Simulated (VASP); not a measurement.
# GaAs: single point with PBE+D3(BJ)

The system is GaAs, a slab with vacuum.

```
Ga As
1.0
     4.03100    0.00000    0.00000
    -2.01550    3.49095    0.00000
     0.00000    0.00000   28.00000
Ga As
1 1
Direct
  0.33333 0.66667 0.51020
  0.66667 0.33333 0.48980
```

```yaml
Program: VASP 6.6.1
Task: single point
Functional: PBE
Dispersion: D3(BJ)
Potentials_or_basis: VASP PAW PBE potentials, release 64 (Ga_d, As)
Cutoff: 400 eV
k_mesh: 9 × 9 × 1
Occupations: gaussian, width 0.02 eV
Spin: no spin polarisation
```

The largest force is 0.048 eV/Å, the band gap on the k mesh is 1.14 eV (least direct gap 1.28 eV) and the dispersion energy per atom is -0.132 eV.

Forces on the atoms (eV/Å):
```
Ga   0.000  0.000  0.048
As   0.000  0.000 -0.048
```

Levels at points of the mesh, in eV from the valence-band top:
| k point | band 7 | band 8 | band 9 | band 10 | band 11 | band 12 |
| --- | --- | --- | --- | --- | --- | --- |
| (0.00, 0.00, 0.00) | -2.48 | -0.14 | -0.14 | 1.14 | 3.42 | 4.87 |

It took 2.9 min on 1 thread of Intel(R) Xeon(R) Processor (Emerald Rapids) (shared host), peak memory 0.4 GiB.
